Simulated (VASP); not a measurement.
SnMo: single point with PBE

SnMo:

```
CELL_PARAMETERS angstrom
0.00000 2.76015 2.76015
2.76015 0.00000 2.76015
2.76015 2.76015 0.00000
ATOMIC_POSITIONS crystal
Sn 0.00000 0.00000 0.00000
Mo 0.50000 0.50000 0.50000
```

The cell was generated, and may not be a known phase.

| Item | Value |
| --- | --- |
| Program | VASP 6.6.1 |
| Task | single point |
| Functional | PBE |
| Potentials or basis | VASP PAW PBE potentials, release 64 (Sn_d, Mo_sv) |
| Cutoff | 500 eV |
| k mesh | 6 × 6 × 6 |
| Occupations | gaussian, width 0.1 eV |
| Spin | no spin polarisation |

The pressure is 0.1 GPa and the band gap on the k mesh is zero (bands 14 and 15 overlap by 1.30 eV).

Levels at points of the mesh, in eV from the Fermi level:
| k point | band 12 | band 13 | band 14 | band 15 | band 16 | band 17 |
| --- | --- | --- | --- | --- | --- | --- |
| (0.00, 0.00, 0.00) | -1.05 | -1.05 | -0.52 | -0.52 | 3.35 | 3.35 |
| (0.50, 0.00, 0.00) | -2.72 | -2.72 | 0.13 | 0.13 | 0.97 | 5.25 |
| (0.50, 0.50, 0.00) | -2.26 | 0.06 | 0.27 | 0.27 | 0.61 | 0.61 |

Wall time 12 s on 1 thread of Intel Xeon 8481C, on a shared host, peak memory 0.16 GiB.

Caveat: spin-orbit coupling is left out, which moves the levels of the heavy elements.
